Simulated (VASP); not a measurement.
Runs of VASP 6.6.1 on BiTe. The structure is that of space group P6_3/mmc (No. 194), or close to it. The cells are those of the table. 

| level | potentials or basis | cell | gap on the mesh (eV) | pressure (GPa) |
| --- | --- | --- | --- | --- |
| PBE | VASP PAW PBE potentials, release 64 (Bi_d, Te) | a = 4.113, b = 4.113, c = 8.702 Å, angles 90.0, 90.0, 120.0°, 4 atoms | none | 1.9 |
| LDA | VASP PAW LDA potentials, release 64 (Bi_d, Te) | a = 4.195, b = 4.195, c = 8.712 Å, angles 90.0, 90.0, 120.0°, 4 atoms | none | -3.6 |
| PBEsol | VASP PAW PBE potentials, release 64 (Bi_d, Te) | a = 4.195, b = 4.195, c = 8.712 Å, angles 90.0, 90.0, 120.0°, 4 atoms | none | -2.5 |
| PBE | VASP PAW PBE potentials, release 64 (Bi_d, Te) | a = 4.081, b = 4.081, c = 8.698 Å, angles 90.0, 90.0, 120.0°, 4 atoms | none | 2.8 |
| PBE | VASP PAW PBE potentials, release 64 (Bi_d, Te) | a = 4.154, b = 4.154, c = 8.706 Å, angles 90.0, 90.0, 120.0°, 4 atoms | none | 0.9 |
| PBE | VASP PAW PBE potentials, release 64 (Bi_d, Te) | a = 4.195, b = 4.195, c = 8.712 Å, angles 90.0, 90.0, 120.0°, 4 atoms | none | 0.0 |
| PBE | VASP PAW PBE potentials, release 64 (Bi_d, Te) | a = 4.233, b = 4.233, c = 8.728 Å, angles 90.0, 90.0, 120.0°, 4 atoms | none | (c) |
| PBE | VASP PAW PBE potentials, release 64 (Bi_d, Te) | a = 4.272, b = 4.272, c = 8.737 Å, angles 90.0, 90.0, 120.0°, 4 atoms | none | (b) |
| PBE | VASP PAW PBE potentials, release 64 (Bi_d, Te) | a = 4.400, b = 4.400, c = 8.711 Å, angles 90.0, 90.0, 120.0°, 4 atoms | none | (a) |
| PBE | VASP PAW PBE potentials, release 64 (Bi_d, Te) | a = 4.330, b = 4.330, c = 8.751 Å, angles 90.0, 90.0, 120.0°, 4 atoms | none | -2.6 |

Alike in all rows: task single point; no spin polarisation; k mesh 8 × 8 × 6; cutoff (eV) 520; smearing gaussian 0.05 eV.

**Question.** Estimate the missing entries.

**Answer.** (a) -3.3; (b) -1.6; (c) -0.9.

Caveats: spin-orbit coupling is left out, which moves the levels of the heavy elements; the cell stands under tension (at least some runs); the PAW data sets were made with another functional, which shifts forces and pressure a little (at least some runs).

A k mesh can miss the band edges, and the runs leave out spin-orbit coupling on Bi, Te.

A gap of «none» marks levels without a gap at the run's occupations.

Wall-clock times with 4 atoms in the input: LDA single point, 2 min; PBE single point (8 runs), 2 to 3 min each; PBEsol single point, 2.2 min. They ran on one MPI rank of Intel Xeon Platinum 8559C (Emerald Rapids). Launch command: `mpirun -np 1 vasp_std > vasp.out`. Each time covers all that its run computed. The hosts were shared with other jobs.
